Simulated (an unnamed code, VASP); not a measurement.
**CO2: VASP beside the unnamed code**

Contents of INCAR:

```
SYSTEM = CO2
  PREC = Accurate
  ENCUT = 1340
  EDIFF = 1E-6
  ISMEAR = -1
  SIGMA = 0.05
  LREAL = .False.
  LASPH = .True.
  NELM = 120
  ALGO = Normal
  ISIF = 2
  LWAVE = .False.
  LCHARG = .False.
  GGA = PS
  NBANDS = 25
  GGA_COMPAT = .False.
```

File KPOINTS:

```
regular mesh
0
Gamma
  8 8 8
  0 0 0
```

File POSCAR:

```
CO2
1.0
   -1.9747270000      1.9747270000      3.0441985800
    1.9747270000     -1.9747270000      3.0441985800
    1.9747270000      1.9747270000     -3.0441985800
O C
4 2
Direct
    0.8750000000      0.9597980000      0.5847980000
    0.3750000000      0.2902020000      0.4152020000
    0.0402020000      0.6250000000      0.9152020000
    0.7097980000      0.1250000000      0.0847980000
    0.0000000000      0.0000000000      0.0000000000
    0.7500000000      0.2500000000      0.5000000000
```

File input.yaml:

```yaml
crystal:
  lattice:
    - [-1.974727, 1.974727, 3.04419858]
    - [1.974727, -1.974727, 3.04419858]
    - [1.974727, 1.974727, -3.04419858]
  atoms:
    - { symbol: O, position: [0.875, 0.959798, 0.584798] }
    - { symbol: O, position: [0.375, 0.290202, 0.415202] }
    - { symbol: O, position: [0.040202, 0.625, 0.915202] }
    - { symbol: O, position: [0.709798, 0.125, 0.084798] }
    - { symbol: C, position: [0.0, 0.0, 0.0] }
    - { symbol: C, position: [0.75, 0.25, 0.5] }
hamiltonian:
  xc: pbesol
  pseudopotentials: { kind: paw }
kpoints:
  mp_grid: { grid: [8, 8, 8] }
  band_path:
    path:
      - [[0.0, 0.0, 0.0], [0.5, -0.5, 0.0], [0.5, -0.5, 0.2103963371], [0.3551981686, -0.3551981686, 0.3551981686], [0.0, 0.0, 0.0], [0.5, 0.5, -0.5], [0.6448018314, 0.3551981686, -0.3551981686], [0.5, 0.0, 0.0], [0.75, -0.25, -0.25], [0.7896036629, 0.2103963371, -0.5], [0.5, 0.5, -0.5]]
      - [[0.5, -0.5, 0.0], [0.75, -0.25, -0.25]]
    npoints: 14
scf:
  occupations: { method: fermi_dirac, width: 0.05 }
  n_extra_bands: 15
output:
  forces: true
  stress: true
  eigenvalues: true
  fatbands: true
```

Alike in both runs: functional PBEsol; k mesh 8 × 8 × 8; occupations fermi-dirac, width 0.05 eV; no spin polarisation.

|  | VASP | unnamed code |
| --- | --- | --- |
| version | VASP 6.6.1 | unnamed code |
| potentials or method | VASP PAW PBE potentials, release 64 (O_h, C_h) | unnamed-code PAW |
| plane-wave cutoff (eV) | 1340 | 420 |
| valence electrons in the cell | 32 | 32 |
| task | single point | band structure |

|  | VASP | unnamed code | unnamed code less VASP |
| --- | --- | --- | --- |
| gap on the k mesh at the Fermi level (eV) | 7.55 | 7.56 | +0.013 |
| least direct gap on the mesh (eV) | 7.97 | 7.98 | +0.006 |
| pressure (GPa) | -8.9 | -8.9 | +0.02 |
| traceless stress, the component that is largest in VASP (GPa) | -2.06 | -1.99 | +0.072 |
| rms of the force components (eV/Å) | 0.128 | 0.140 | +0.0114 |

VASP's potentials were made for PBE, not for PBEsol. Atom by atom the forces differ by 0.011 eV/Å (rms over components). The functional is the same, so the differences come from potentials, cutoffs and numerics.

Noted on the unnamed code's run: Pulay correction over one GPa.

How long it took:

- unnamed code: 5.6 s of wall time on 2 threads of an Intel Xeon 6975P-C (Granite Rapids), started by `dft run input.yaml --threads 2 --pin off --max-ram 5632MiB --backend cpu --events-out ev --progress --plain --runs-dir out`.

Each run was timed once on a host shared with other jobs, which can slow it. A run may also have computed things that aren't shown. The unnamed code was a development build. These times show the scale of the cost.
